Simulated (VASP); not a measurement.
# Os (Fd-3m) in VASP: relaxation of cell and atoms with PBEsol

Aim: the relaxation of cell and atoms of Os with PBEsol.

Program: VASP 6.6.1. These are calculated values, not measurements. Logs are shortened: lines on timing, memory, paths and dates and some standing lists are left out, and cuts for length are marked.

## 1. The cell of the first run

It takes space group Fd-3m (No. 227, cubic). The conventional cell has a = 5.054 Å, b = 5.054 Å, c = 5.054 Å, α = 90.00°, β = 90.00°, γ = 90.00°. Os (site symmetry -43m) has 4 Os at 2.19 Å within 2.9 Å.

This isn't the form of Os at room conditions, which is hcp.

## 2. Relaxation of cell and atoms, PBEsol

The input, INCAR:

```
SYSTEM = Os
PREC = Accurate
ENCUT = 600
EDIFF = 1E-7
ISMEAR = 0
SIGMA = 0.1
LREAL = .False.
LASPH = .True.
NELM = 120
ALGO = Normal
ISIF = 3
LWAVE = .False.
LCHARG = .False.
GGA = PS
IBRION = 2
NSW = 90
EDIFFG = -0.04
GGA_COMPAT = .False.
NELMIN = 4
```

The input, KPOINTS:

```
Automatic mesh
0
Gamma
  6 6 6
  0 0 0
```

The input, POSCAR:

```
Os
1.0
    0.0000000000      2.5271650258      2.5271650258
    2.5271650258      0.0000000000      2.5271650258
    2.5271650258      2.5271650258      0.0000000000
Os
2
Direct
    0.5000000000      0.5000000000      0.5000000000
    0.7500000000      0.7500000000      0.7500000000
```

Potentials or basis: VASP PAW PBE potentials, release 64 (Os).

On the command line:

```console
$ cat potpaw_PBE.64/Os/POTCAR > POTCAR
$ mpirun -np 1 vasp_std > vasp.out
```

OUTCAR:

```text
SYSTEM = Os
   PREC = Accurate
   ENCUT = 600
   EDIFF = 1E-7
   ISMEAR = 0
   LREAL = .False.
   LASPH = .True.
   NELM = 120
   ISIF = 3
   GGA = PS
   IBRION = 2
   NSW = 90
   EDIFFG = -0.04
   NELMIN = 4

 ion  position               nearest neighbor table
   1  0.500  0.500  0.500-   2 2.19   2 2.19   2 2.19   2 2.19
   2  0.750  0.750  0.750-   1 2.19   1 2.19   1 2.19   1 2.19

  LATTYP: Found a face centered cubic cell.
 ALAT       =     5.0543300516

  Lattice vectors:

 A1 = (   0.0000000000,   2.5271650258,   2.5271650258)
 A2 = (   2.5271650258,   0.0000000000,   2.5271650258)
 A3 = (   2.5271650258,   2.5271650258,   0.0000000000)

Analysis of symmetry for initial positions (statically):
=====================================================================
 Subroutine PRICEL returns:
 Original cell was already a primitive cell.

 Routine SETGRP: Setting up the symmetry group for a
 face centered cubic supercell.

 Subroutine GETGRP returns: Found 48 space group operations
 (whereof 24 operations were pure point group operations)
 out of a pool of 48 trial point group operations.

The static configuration has the point symmetry T_d .
 The point group associated with its full space group is O_h .

Analysis of symmetry for dynamics (positions and initial velocities):
=====================================================================
 Subroutine PRICEL returns:
 Original cell was already a primitive cell.

 Routine SETGRP: Setting up the symmetry group for a
 face centered cubic supercell.

 Subroutine GETGRP returns: Found 48 space group operations
 (whereof 24 operations were pure point group operations)
 out of a pool of 48 trial point group operations.

The dynamic configuration has the point symmetry T_d .
 The point group associated with its full space group is O_h .

 Subroutine INISYM returns: Found 48 space group operations
 (whereof 24 operations are pure point group operations),
 and found     1 'primitive' translations

----------------------------------------------------------------------------------------

                                     Primitive cell

  volume of cell :      32.2798

  direct lattice vectors                    reciprocal lattice vectors
     0.000000000  2.527165026  2.527165026    -0.197850158  0.197850158  0.197850158
     2.527165026  0.000000000  2.527165026     0.197850158 -0.197850158  0.197850158
     2.527165026  2.527165026  0.000000000     0.197850158  0.197850158 -0.197850158

  length of vectors
     3.573951054  3.573951054  3.573951054     0.342686526  0.342686526  0.342686526

  position of ions in fractional coordinates (direct lattice)
     0.500000000  0.500000000  0.500000000
     0.750000000  0.750000000  0.750000000

  ion indices of the primitive-cell ions
   primitive index   ion index
                 1           1
                 2           2

----------------------------------------------------------------------------------------

 KPOINTS: Automatic mesh

Automatic generation of k-mesh.
 Grid dimensions read from file:
 generate k-points for:    6    6    6

 Generating k-lattice:

  Cartesian coordinates                     Fractional coordinates (reciprocal lattice)
    -0.032975026  0.032975026  0.032975026     0.166666667  0.000000000  0.000000000
     0.032975026 -0.032975026  0.032975026     0.000000000  0.166666667  0.000000000
     0.032975026  0.032975026 -0.032975026     0.000000000  0.000000000  0.166666667

  Length of vectors
     0.057114421  0.057114421  0.057114421

  Shift w.r.t. Gamma in fractional coordinates (k-lattice)
     0.000000000  0.000000000  0.000000000

 Subroutine IBZKPT returns following result:
 ===========================================

 Found     16 irreducible k-points:

 Following reciprocal coordinates:
            Coordinates               Weight
  0.000000  0.000000  0.000000      1.000000
  0.166667  0.000000  0.000000      8.000000
  0.333333  0.000000  0.000000      8.000000
  0.500000  0.000000  0.000000      4.000000
  0.166667  0.166667  0.000000      6.000000
  0.333333  0.166667  0.000000     24.000000
[... 8 lines left out ...]
 -0.333333  0.333333  0.166667     24.000000
 -0.333333  0.500000  0.166667     12.000000
   k-points           NKPTS =     16   k-points in BZ     NKDIM =     16   number of bands    NBANDS=     12
   number of dos      NEDOS =    301   number of ions     NIONS =      2
   total plane-waves  NPLWV =  27000
   dimension x,y,z NGX =    30 NGY =   30 NGZ =   30
   dimension x,y,z NGXF=    60 NGYF=   60 NGZF=   60
   ions per type =               2
   NGX,Y,Z   is equivalent  to a cutoff of  13.95, 13.95, 13.95 a.u.
   NGXF,Y,Z  is equivalent  to a cutoff of  27.91, 27.91, 27.91 a.u.
 SYSTEM =  Os
   PREC   = accura    normal or accurate (medium, high low for compatibility)
   ISTART =      0    job   : 0-new  1-cont  2-samecut
   ICHARG =      2    charge: 1-file 2-atom 10-const
   ISPIN  =      1    spin polarized calculation?
   LNONCOLLINEAR =      F non collinear calculations
   LSORBIT =      F    spin-orbit coupling
   LASPH  =      T    aspherical Exc in radial PAW
   ENCUT  =  600.0 eV  44.10 Ry    6.64 a.u.   7.14  7.14  7.14*2*pi/ulx,y,z
   NELM   =    120;   NELMIN=  4; NELMDL= -5     # of ELM steps
   EDIFF  = 0.1E-06   stopping-criterion for ELM
   LREAL  =      F    real-space projection
   EDIFFG = -.4E-01   stopping-criterion for IOM
   NSW    =     90    number of steps for IOM
   IBRION =      2    ionic relax: 0-MD 1-quasi-New 2-CG
   NFREE  =      1    steps in history (QN), initial steepest desc. (CG)
   ISIF   =      3    stress and relaxation
   ISYM   =      2    0-nonsym 1-usesym 2-fastsym
   POTIM  = 0.5000    time-step for ionic-motion
   TEBEG  =    0.0;   TEEND  =   0.0 temperature during run
   PSTRESS=    0.0 pullay stress
   NELECT =      16.0000    total number of electrons
   NUPDOWN=      -1.0000    fix difference up-down
   EMIN   =  10.00;   EMAX   =-10.00  energy-range for DOS
   EFERMI =   0.00;   METHOD = LEGACY
   ISMEAR =     0;   SIGMA  =   0.10  broadening in eV -4-tet -1-fermi 0-gaus
   EFERMI_NEDOS =   21; number of points for ismear=-14 and -15
   IALGO  =     38    algorithm
   IMIX   =      4    mixing-type and parameters
     AMIX     =   0.40;   BMIX     =  1.00
     AMIX_MAG =   1.60;   BMIX_MAG =  1.00
  volume/ion in A,a.u.               =      16.14       108.92
  Fermi-wavevector in a.u.,A,eV,Ry     =   1.295601  2.448331 22.838489  1.678582
  Thomas-Fermi vector in A             =   2.427110
   LORBIT       =      0    0 simple, 1 ext, 2 COOP (PROOUT), +10 PAW based schemes
   GGA     = PS    functional components
   LHFCALC =     F    Hartree Fock is set to
   AEXX    =    0.0000 exact exchange contribution
   IVDW    =     0    specifies the selected vdW correction
   LEPSILON=     F    determine dielectric tensor
   LRPA    =     F    only Hartree local field effects (RPA)
 conjugate gradient relaxation of ions
 non-spin polarized calculation
 Gauss-broadening in eV      SIGMA  =   0.10
  energy-cutoff  :      600.00
  volume of cell :       32.28
 maximum number of plane-waves:      1090
 NGX is ok and might be reduce to    30

--------------------------------------- Ionic step        1  -------------------------------------------

 number of electron      16.0000000 magnetization

 Free energy of the ion-electron system (eV)
  ---------------------------------------------------
  ext. energy  EPLUGINS =         0.00000000
  ---------------------------------------------------
  free energy    TOTEN  =       -19.36756375 eV

  energy without entropy =      -19.35634992  energy(sigma->0) =      -19.36195683

------------------------ aborting loop because EDIFF is reached ----------------------------------------

  FORCE on cell =-STRESS in cart. coord.  units (eV):
  Direction    XX          YY          ZZ          XY          YZ          ZX
  --------------------------------------------------------------------------------------
  -------------------------------------------------------------------------------------
  Total       19.2331305     19.2331305     19.2331305     -0.0000000      0.0000000     -0.0000000
  in kB      954.6183015    954.6183015    954.6183015     -0.0000000      0.0000000     -0.0000000
  external PRESSURE =     954.6183015 kB  Pullay stress =       0.0000000 kB

 VOLUME and BASIS-vectors are now :
 -----------------------------------------------------------------------------
  energy-cutoff  :      600.00
  volume of cell :       32.28
      direct lattice vectors                 reciprocal lattice vectors
     0.000000000  2.527165026  2.527165026    -0.197850158  0.197850158  0.197850158
     2.527165026  0.000000000  2.527165026     0.197850158 -0.197850158  0.197850158
     2.527165026  2.527165026  0.000000000     0.197850158  0.197850158 -0.197850158
[... 922 lines left out ...]
 POSITION                                       TOTAL-FORCE (eV/Angst)
 -----------------------------------------------------------------------------------
      2.75212      2.75212      2.75212        -0.000000     -0.000000      0.000000
      4.12817      4.12817      4.12817         0.000000      0.000000     -0.000000
 -----------------------------------------------------------------------------------
    total drift:                                0.000000     -0.000000     -0.000000

  FREE ENERGIE OF THE ION-ELECTRON SYSTEM (eV)
  ---------------------------------------------------
  free  energy   TOTEN  =       -21.5546356107 eV

  energy  without entropy=      -21.5438899831  energy(sigma->0) =      -21.54926280

--------------------------------------- Ionic step        7  -------------------------------------------

 number of electron      16.0000000 magnetization

 Free energy of the ion-electron system (eV)
  ---------------------------------------------------
  ext. energy  EPLUGINS =         0.00000000
  ---------------------------------------------------
  free energy    TOTEN  =       -21.55600100 eV

  energy without entropy =      -21.54536066  energy(sigma->0) =      -21.55068083

 E-fermi :   4.5653     XC(G=0): -11.5545

 val. band max:        4.4138453292   @ k =   0.5000   0.3333   0.1667
 cond. band min:       4.5869736625   @ k =  -0.1667   0.1667   0.0000
 fundamental gap:      0.1731283332
 Fermi energy:         4.5652876539

 k-point     1 :       0.0000    0.0000    0.0000
  band No.  band energies     occupation
      1      -3.2432      2.00000
      2       0.1984      2.00000
      3       0.1984      2.00000
      4       0.8831      2.00000
      5       0.8831      2.00000
      6       0.8831      2.00000
      7       3.9789      2.00000
      8       3.9789      2.00000
      9       3.9789      2.00000
     10       7.2379      0.00000
     11       7.2379      0.00000
     12      15.8631      0.00000
[... 245 lines left out ...]
 POSITION                                       TOTAL-FORCE (eV/Angst)
 -----------------------------------------------------------------------------------
      2.74602      2.74602      2.74602         0.000000      0.000000      0.000000
      4.11902      4.11902      4.11902        -0.000000     -0.000000     -0.000000
 -----------------------------------------------------------------------------------
    total drift:                                0.000000     -0.000000     -0.000000

  FREE ENERGIE OF THE ION-ELECTRON SYSTEM (eV)
  ---------------------------------------------------
  free  energy   TOTEN  =       -21.5560009966 eV

  energy  without entropy=      -21.5453606614  energy(sigma->0) =      -21.55068083

 reached required accuracy - stopping structural energy minimisation
```

Run time: 1.7 min. Hardware: 1 thread of Intel Xeon 8481C, shared host; peak memory 0.17 GiB.

What came out:

* Free energy: -21.5560 eV
* Relaxed volume: 20.71 Å³/atom
* Relaxed cell: a = 3.883 Å, b = 3.883 Å, c = 3.883 Å, α = 60.00°, β = 60.00°, γ = 60.00°
* Space group after relaxing (to 0.1 Å): Fd-3m (No. 227)
* Pressure after relaxing: 0.0 GPa
* Band gap on the k mesh: zero (bands 8 and 9 overlap by 1.11 eV)

Final structure:
```
CELL_PARAMETERS angstrom
0.00000 2.74602 2.74602
2.74602 0.00000 2.74602
2.74602 2.74602 0.00000
ATOMIC_POSITIONS crystal
Os 0.50000 0.50000 0.50000
Os 0.75000 0.75000 0.75000
```

Levels at points of the mesh, in eV from the Fermi level:
```csv
k point,band 5,band 6,band 7,band 8,band 9,band 10,band 11,band 12
"(0.00, 0.00, 0.00)",-3.68,-3.68,-0.59,-0.59,-0.59,2.67,2.67,11.30
"(0.50, 0.00, 0.00)",-3.94,-3.94,-1.60,0.41,0.41,1.92,1.92,2.96
"(0.50, 0.50, 0.00)",-2.90,-2.90,-1.35,-1.35,2.29,2.29,3.48,3.48
```

Caveat: the volume moved by over 15 % at a fixed basis, so the end points are rough; the PAW data sets were made with another functional, which shifts forces and pressure a little; spin-orbit coupling is left out, which moves the levels of the heavy elements.

The gap in the log of VASP goes by the Fermi energy; the results here count the filled bands.